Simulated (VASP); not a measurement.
# ReS (F-43m) in VASP: single point with PBEsol

Aim: the single point of ReS with PBEsol.

Everything below comes from runs of VASP 6.6.1. Logs are shortened: lines on timing, memory, paths and dates and some standing lists are left out, and cuts for length are marked.

## (1) The cell of the first run

The structure is cubic, space group F-43m (No. 216). Conventional cell: a = 5.031 Å, b = 5.031 Å, c = 5.031 Å, α = 90.00°, β = 90.00°, γ = 90.00°. Within 2.9 Å of Re (site symmetry -43m) lie 4 S at 2.18 Å. Within 2.9 Å of S (site symmetry -43m) lie 4 Re at 2.18 Å.

## (2) Single point, PBEsol, collinear spin

INCAR reads:

```
ALGO     = Normal         # electronic algorithm
EDIFF    = 1E-6           # SCF threshold, eV
ENCUT    = 600            # plane-wave cutoff, eV
GGA      = PS             # functional
GGA_COMPAT= F            
ISIF     = 2              # what is computed and relaxed
ISMEAR   = 0              # smearing method
ISPIN    = 2              # spin polarisation
LASPH    = T              # aspherical terms in the spheres
LCHARG   = T              # write CHGCAR
LELF     = T              # ELF
LMAXMIX  = 4              # l up to which the mixer works
LORBIT   = 11             # projections on sites
LREAL    = F              # projectors in reciprocal space
LVHAR    = T            
LWAVE    = F              # write WAVECAR
MAGMOM   = 2 0            # initial moments
NBANDS   = 18             # bands
NELM     = 200            # most SCF steps
PREC     = Accurate       # precision mode
SIGMA    = 0.1            # smearing width, eV
```

KPOINTS reads:

```
k-points
0
Gamma
  6 6 6
```

POSCAR reads:

```
ReS
1.0
    0.0000000000      2.5152718246      2.5152718246
    2.5152718246      0.0000000000      2.5152718246
    2.5152718246      2.5152718246      0.0000000000
Re S
1 1
Direct
    0.0000000000      0.0000000000      0.0000000000
    0.2500000000      0.2500000000      0.2500000000
```

Potentials or basis: VASP PAW PBE potentials, release 64 (Re, S).

Command:

```bash
$ cat potpaw_PBE.64/Re/POTCAR potpaw_PBE.64/S/POTCAR > POTCAR
$ mpirun -np 1 vasp_std > vasp.out
```

OUTCAR:

```text
EDIFF = 1E-6
   ENCUT = 600
   GGA = PS
   ISIF = 2
   ISMEAR = 0
   ISPIN = 2
   LASPH = T
   LORBIT = 11
   LREAL = F
   NELM = 200
   PREC = Accurate

 ion  position               nearest neighbor table
   1  0.000  0.000  0.000-   2 2.18   2 2.18   2 2.18   2 2.18
   2  0.250  0.250  0.250-   1 2.18   1 2.18   1 2.18   1 2.18

  LATTYP: Found a face centered cubic cell.
 ALAT       =     5.0305436492

  Lattice vectors:

 A1 = (   0.0000000000,   2.5152718246,   2.5152718246)
 A2 = (   2.5152718246,   0.0000000000,   2.5152718246)
 A3 = (   2.5152718246,   2.5152718246,   0.0000000000)

Analysis of symmetry for initial positions (statically):
=====================================================================
 Subroutine PRICEL returns:
 Original cell was already a primitive cell.

 Routine SETGRP: Setting up the symmetry group for a
 face centered cubic supercell.

 Subroutine GETGRP returns: Found 24 space group operations
 (whereof 24 operations were pure point group operations)
 out of a pool of 48 trial point group operations.

The static configuration has the point symmetry T_d .

Analysis of symmetry for dynamics (positions and initial velocities):
=====================================================================
 Subroutine PRICEL returns:
 Original cell was already a primitive cell.

 Routine SETGRP: Setting up the symmetry group for a
 face centered cubic supercell.

 Subroutine GETGRP returns: Found 24 space group operations
 (whereof 24 operations were pure point group operations)
 out of a pool of 48 trial point group operations.

The dynamic configuration has the point symmetry T_d .

Analysis of structural, dynamic, and magnetic symmetry:
=====================================================================
 Subroutine PRICEL returns:
 Original cell was already a primitive cell.

 Routine SETGRP: Setting up the symmetry group for a
 face centered cubic supercell.

 Subroutine GETGRP returns: Found 24 space group operations
 (whereof 24 operations were pure point group operations)
 out of a pool of 48 trial point group operations.

The overall configuration has the point symmetry T_d .

 Subroutine INISYM returns: Found 24 space group operations
 (whereof 24 operations are pure point group operations),
 and found     1 'primitive' translations

----------------------------------------------------------------------------------------

                                     Primitive cell

  volume of cell :      31.8262

  direct lattice vectors                    reciprocal lattice vectors
     0.000000000  2.515271825  2.515271825    -0.198785672  0.198785672  0.198785672
     2.515271825  0.000000000  2.515271825     0.198785672 -0.198785672  0.198785672
     2.515271825  2.515271825  0.000000000     0.198785672  0.198785672 -0.198785672

  length of vectors
     3.557131527  3.557131527  3.557131527     0.344306884  0.344306884  0.344306884

  position of ions in fractional coordinates (direct lattice)
     0.000000000  0.000000000  0.000000000
     0.250000000  0.250000000  0.250000000

  ion indices of the primitive-cell ions
   primitive index   ion index
                 1           1
                 2           2

----------------------------------------------------------------------------------------

 KPOINTS: k-points

Automatic generation of k-mesh.
 Grid dimensions read from file:
 generate k-points for:    6    6    6

 Generating k-lattice:

  Cartesian coordinates                     Fractional coordinates (reciprocal lattice)
    -0.033130945  0.033130945  0.033130945     0.166666667  0.000000000  0.000000000
     0.033130945 -0.033130945  0.033130945     0.000000000  0.166666667  0.000000000
     0.033130945  0.033130945 -0.033130945     0.000000000  0.000000000  0.166666667

  Length of vectors
     0.057384481  0.057384481  0.057384481

  Shift w.r.t. Gamma in fractional coordinates (k-lattice)
     0.000000000  0.000000000  0.000000000

 Subroutine IBZKPT returns following result:
 ===========================================

 Found     16 irreducible k-points:

 Following reciprocal coordinates:
            Coordinates               Weight
  0.000000  0.000000  0.000000      1.000000
  0.166667  0.000000  0.000000      8.000000
  0.333333  0.000000  0.000000      8.000000
  0.500000  0.000000  0.000000      4.000000
  0.166667  0.166667  0.000000      6.000000
  0.333333  0.166667  0.000000     24.000000
[... 8 lines left out ...]
 -0.333333  0.333333  0.166667     24.000000
 -0.333333  0.500000  0.166667     12.000000
   k-points           NKPTS =     16   k-points in BZ     NKDIM =     16   number of bands    NBANDS=     18
   number of dos      NEDOS =    301   number of ions     NIONS =      2
   total plane-waves  NPLWV =  21952
   dimension x,y,z NGX =    28 NGY =   28 NGZ =   28
   dimension x,y,z NGXF=    56 NGYF=   56 NGZF=   56
   ions per type =               1   1
   NGX,Y,Z   is equivalent  to a cutoff of  13.09, 13.09, 13.09 a.u.
   NGXF,Y,Z  is equivalent  to a cutoff of  26.17, 26.17, 26.17 a.u.
 SYSTEM =  unknown system
   PREC   = accura    normal or accurate (medium, high low for compatibility)
   ISTART =      0    job   : 0-new  1-cont  2-samecut
   ICHARG =      2    charge: 1-file 2-atom 10-const
   ISPIN  =      2    spin polarized calculation?
   LNONCOLLINEAR =      F non collinear calculations
   LSORBIT =      F    spin-orbit coupling
   LASPH  =      T    aspherical Exc in radial PAW
   ENCUT  =  600.0 eV  44.10 Ry    6.64 a.u.   7.10  7.10  7.10*2*pi/ulx,y,z
   NELM   =    200;   NELMIN=  2; NELMDL= -5     # of ELM steps
   EDIFF  = 0.1E-05   stopping-criterion for ELM
   LREAL  =      F    real-space projection
   EDIFFG = 0.1E-04   stopping-criterion for IOM
   NSW    =      0    number of steps for IOM
   IBRION =     -1    ionic relax: 0-MD 1-quasi-New 2-CG
   NFREE  =      0    steps in history (QN), initial steepest desc. (CG)
   ISIF   =      2    stress and relaxation
   ISYM   =      2    0-nonsym 1-usesym 2-fastsym
   POTIM  = 0.5000    time-step for ionic-motion
   TEBEG  =    0.0;   TEEND  =   0.0 temperature during run
   PSTRESS=    0.0 pullay stress
   NELECT =      13.0000    total number of electrons
   NUPDOWN=      -1.0000    fix difference up-down
   EMIN   =  10.00;   EMAX   =-10.00  energy-range for DOS
   EFERMI =   0.00;   METHOD = LEGACY
   ISMEAR =     0;   SIGMA  =   0.10  broadening in eV -4-tet -1-fermi 0-gaus
   EFERMI_NEDOS =   21; number of points for ismear=-14 and -15
   IALGO  =     38    algorithm
   IMIX   =      4    mixing-type and parameters
     AMIX     =   0.40;   BMIX     =  1.00
     AMIX_MAG =   1.60;   BMIX_MAG =  1.00
  volume/ion in A,a.u.               =      15.91       107.39
  Fermi-wavevector in a.u.,A,eV,Ry     =   1.214678  2.295408 20.074603  1.475442
  Thomas-Fermi vector in A             =   2.350090
   LORBIT       =     11    0 simple, 1 ext, 2 COOP (PROOUT), +10 PAW based schemes
   GGA     = PS    functional components
   LHFCALC =     F    Hartree Fock is set to
   AEXX    =    0.0000 exact exchange contribution
   IVDW    =     0    specifies the selected vdW correction
   LEPSILON=     F    determine dielectric tensor
   LRPA    =     F    only Hartree local field effects (RPA)
 spin polarized calculation
 Gauss-broadening in eV      SIGMA  =   0.10
  energy-cutoff  :      600.00
  volume of cell :       31.83
 maximum number of plane-waves:      1073
   NGX = 15   NGY = 15   NGZ = 15

 number of electron      13.0000001 magnetization      -0.0002166

 number of electron      13.0000001 magnetization       0.0005318

 Free energy of the ion-electron system (eV)
  ---------------------------------------------------
  ext. energy  EPLUGINS =         0.00000000
  ---------------------------------------------------
  free energy    TOTEN  =       -16.90915045 eV

  energy without entropy =      -16.89769676  energy(sigma->0) =      -16.90342361

 E-fermi :   7.5109     XC(G=0): -11.9282

 val. band max:        7.4730542016   @ k =  -0.3333   0.3333   0.0000
 cond. band min:       7.5144611475   @ k =  -0.3333   0.5000   0.1667
 fundamental gap:      0.0414069459
 Fermi energy:         7.5108776330

 spin component 1

 k-point     1 :       0.0000    0.0000    0.0000
  band No.  band energies     occupation
      1      -8.9247      1.00000
      2       0.6967      1.00000
      3       0.6967      1.00000
      4       0.6967      1.00000
      5       6.1440      1.00000
      6       6.1440      1.00000
[... 10 lines left out ...]
     17      24.1034      0.00000
     18      24.1034      0.00000
[... 295 lines left out ...]
 k-point    16 :      -0.3333    0.5000    0.1667
  band No.  band energies     occupation
      1      -7.1639      1.00000
      2      -0.1919      1.00000
      3       1.5151      1.00000
      4       2.6276      1.00000
      5       4.4696      1.00000
      6       6.0294      1.00000
[... 10 lines left out ...]
     17      24.1277      0.00000
     18      24.7309      0.00000
 Fermi energy:         7.5108776330

 spin component 2

 k-point     1 :       0.0000    0.0000    0.0000
  band No.  band energies     occupation
      1      -8.9246      1.00000
      2       0.6969      1.00000
      3       0.6969      1.00000
      4       0.6969      1.00000
      5       6.1443      1.00000
      6       6.1443      1.00000
[... 10 lines left out ...]
     17      24.1037      0.00000
     18      24.1037      0.00000
[... 295 lines left out ...]
 k-point    16 :      -0.3333    0.5000    0.1667
  band No.  band energies     occupation
      1      -7.1638      1.00000
      2      -0.1917      1.00000
      3       1.5152      1.00000
      4       2.6278      1.00000
      5       4.4698      1.00000
      6       6.0297      1.00000
[... 10 lines left out ...]
     17      24.1279      0.00000
     18      24.7312      0.00000

------------------------ aborting loop because EDIFF is reached ----------------------------------------

  FORCE on cell =-STRESS in cart. coord.  units (eV):
  Direction    XX          YY          ZZ          XY          YZ          ZX
  --------------------------------------------------------------------------------------
  -------------------------------------------------------------------------------------
  Total        4.8816415      4.8816415      4.8816415      0.0000000      0.0000000      0.0000000
  in kB      245.7489597    245.7489597    245.7489597      0.0000000      0.0000000      0.0000000
  external PRESSURE =     245.7489597 kB  Pullay stress =       0.0000000 kB

 VOLUME and BASIS-vectors are now :
 -----------------------------------------------------------------------------
  energy-cutoff  :      600.00
  volume of cell :       31.83
      direct lattice vectors                 reciprocal lattice vectors
     0.000000000  2.515271825  2.515271825    -0.198785672  0.198785672  0.198785672
     2.515271825  0.000000000  2.515271825     0.198785672 -0.198785672  0.198785672
     2.515271825  2.515271825  0.000000000     0.198785672  0.198785672 -0.198785672

 POSITION                                       TOTAL-FORCE (eV/Angst)
 -----------------------------------------------------------------------------------
      0.00000      0.00000      0.00000         0.000000      0.000000      0.000000
      1.25764      1.25764      1.25764        -0.000000     -0.000000     -0.000000
 -----------------------------------------------------------------------------------
    total drift:                                0.000000      0.000000      0.000000

  FREE ENERGIE OF THE ION-ELECTRON SYSTEM (eV)
  ---------------------------------------------------
  free  energy   TOTEN  =       -16.9091504532 eV

  energy  without entropy=      -16.8976967619  energy(sigma->0) =      -16.90342361

 total charge

# of ion       s       p       d       tot
------------------------------------------
    1        0.612   0.572   5.422   6.606
    2        1.299   2.444   0.000   3.743
--------------------------------------------------
tot          1.911   3.016   5.422  10.349

 magnetization (x)

# of ion       s       p       d       tot
------------------------------------------
    1        0.000   0.000   0.000   0.000
    2       -0.000   0.000   0.000   0.000
--------------------------------------------------
tot          0.000   0.000   0.000   0.000
```

Wall time 26 s (1 thread of Intel Xeon 8481C, shared host); peak memory 0.18 GiB.

What came out:

| Property | Result |
| --- | --- |
| Free energy | -16.9092 eV |
| Pressure | 24.6 GPa |
| Net moment | 0.00 μB per cell |
| Valence electrons inside the program's atomic spheres | Re 6.61; S 3.74 |

Caveat: the k points lie up to 0.36 Å⁻¹ apart; the PAW data sets were made with another functional, which shifts forces and pressure a little; spin-orbit coupling is left out, which moves the levels of the heavy elements.
